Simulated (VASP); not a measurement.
The system is La.

```
La
1.0
     3.77000    0.00000    0.00000
    -1.88500    3.26492    0.00000
     0.00000    0.00000   12.15900
La
4
Direct
  0.00000 0.00000 0.00000
  0.00000 0.00000 0.50000
  0.33333 0.66667 0.75000
  0.66667 0.33333 0.25000
```

- Program: VASP 6.6.1
- Task: relaxation of cell and atoms
- Functional: PBEsol
- Potentials or basis: VASP PAW PBE potentials, release 64 (La)
- Cutoff: 600 eV
- k mesh: 8 × 8 × 2
- Occupations: fermi-dirac, width 0.02 eV
- Spin: no spin polarisation

At the start: pressure -2.3 GPa; volume 37.42 Å³/atom.

Task: Where does the relaxation end?

Result: Over 7 steps the energy falls by 26.2 meV/atom and the volume is 34.00 Å³/atom (-9.1 %); space group P6_3/mmc (No. 194, to 0.1 Å) before and after.

The path:
```tsv
step	energy change (eV)	largest force (eV/Å)	pressure (GPa)	volume (Å³)
1	0.0000	0.0000	-2.34	149.66
2	-0.1015	0.0000	-0.36	138.12
3	-0.1037	0.0000	-0.06	136.48
4	-0.1037	0.0000	0.00	136.20
5	-0.1047	0.0000	0.01	136.09
6	-0.1049	0.0000	0.03	136.02
7	-0.1049	0.0000	0.03	136.00
```

Final structure:
```yaml
crystal:
  lattice:
    - [3.65889, 0.00000, 0.00000]
    - [-1.82945, 3.16869, 0.00000]
    - [0.00000, 0.00000, 11.73071]
  atoms:
    - { symbol: La, position: [0.00000, 0.00000, 0.00000] }
    - { symbol: La, position: [0.00000, 0.00000, 0.50000] }
    - { symbol: La, position: [0.33333, 0.66667, 0.75000] }
    - { symbol: La, position: [0.66667, 0.33333, 0.25000] }
```

Caveat: the PAW data sets were made with another functional, which shifts forces and pressure a little.

A run of the PBEsol cell relaxation behind this (4 atoms in its input) took 5.4 min of wall time on one MPI rank of AMD EPYC 9R45 (Zen 5). Command: `mpirun -np 1 vasp_std > vasp.out`. The host was shared with other jobs.
